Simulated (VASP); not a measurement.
Input of a VASP 6.6.1 run:

The input INCAR:

```
ALGO = Normal ; EDIFF = 1E-6
ENCUT = 520 ; GGA = PE
ISIF = 2 ; ISMEAR = 0
IVDW = 12 ; LASPH = True
LCHARG = False ; LREAL = False
LWAVE = False ; NBANDS = 35
NELM = 80 ; PREC = Accurate
SIGMA = 0.05
```

KPOINTS

```
k-points
0
Gamma
  9 9 2
```

POSCAR

```
WSe2
1.0
    3.2790216039      0.0000000000      0.0000000000
   -1.6395108019      2.8397160085      0.0000000000
    0.0000000000      0.0000000000     12.7878979243
W Se
2 4
Direct
    0.4812354470      0.9624708941      0.2500000000
    0.6666666667      0.3333333333      0.7500000000
    0.3333333333      0.6666666667      0.6182859564
    0.6666666667      0.3333333333      0.1182859564
    0.3333333333      0.6666666667      0.8817140436
    0.6666666667      0.3333333333      0.3817140436
```

Potentials or basis: VASP PAW PBE potentials, release 64 (W_sv, Se).

Command:

```console
$ cat potpaw_PBE.64/W_sv/POTCAR potpaw_PBE.64/Se/POTCAR > POTCAR
$ mpirun -np 1 vasp_std > vasp.out
```

Task: Estimate the band gap on the k mesh.

Result: Zero (bands 26 and 27 overlap by 0.24 eV).

Task: Predict the largest force.

Result: 16.792 eV/Å.

Stress tensor (GPa, compression positive):
```
-0.37  0.00  0.00
 0.00 23.52  0.00
 0.00  0.00 51.29
```

Caveat: the cell differs from its parent crystal (atom 1 (W) moved by -0.000 Å along [1 0 0] and +0.840 Å along [1 2 0]); the stress differs along the axes, from -0 to 51 GPa; spin-orbit coupling is left out, which moves the levels of the heavy elements; forces of over 1 eV/Å act on the atoms, so gaps and moduli don't describe the material at rest.

The PBE+D3(BJ) single point behind this (6 atoms in its input) took 78 s of wall time on one MPI rank of Intel Xeon 6975P-C (Granite Rapids). The host was shared with other jobs, which can slow a run.
